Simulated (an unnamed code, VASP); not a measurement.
# Cu3N: VASP beside the unnamed code

```
CELL_PARAMETERS angstrom
3.83221 0.00000 0.00000
0.00000 3.83221 0.00000
0.00000 0.00000 3.83221
ATOMIC_POSITIONS crystal
Cu 0.00000 0.00000 0.50000
Cu 0.00000 0.50000 0.00000
Cu 0.50000 0.00000 0.00000
N 0.00000 0.00000 0.00000
```

Change from the starting cell: volume scaled by 1.02.

Alike in both runs: task single point; functional PBEsol; k mesh 7 × 7 × 7; occupations fermi-dirac, width 0.05 eV; no spin polarisation.

|  | VASP | unnamed code |
| --- | --- | --- |
| version | VASP 6.6.1 | unnamed code |
| potentials or method | VASP PAW PBE potentials, release 64 (Cu, N), cutoff 600 eV | all-electron LAPW, scalar-relativistic |

VASP gave:

```
gap on the k mesh at the Fermi level (eV) : 0.98
least direct gap on the mesh (eV)         : 1.37
pressure (GPa)                            : -5.7
```

Question: Estimate the unnamed code's values.

Answer: gap on the k mesh at the Fermi level (eV): 0.96; least direct gap on the mesh (eV): 1.34; pressure (GPa): -6.4.

VASP's potentials were made for PBE, not for PBEsol. The unnamed code ran all-electron here, and VASP with PAW potentials.

Run times:

|  | VASP | unnamed code |
| --- | --- | --- |
| wall time | not given | 11 s |
| run on | 1 core | 2 threads |
| processor | AMD EPYC 7R13 | AMD EPYC 7R13 (Zen 3) |
| launch command | `mpirun -np 1 vasp_std > vasp.out` | `dft run input.yaml --threads 2 --pin off --max-ram 8192MiB --backend cpu --events-out ev --progress --plain --runs-dir out` |

Each time is that of a single run on a host shared with other jobs, which can slow it. A time includes anything else that the run computed. The unnamed code was a development build.
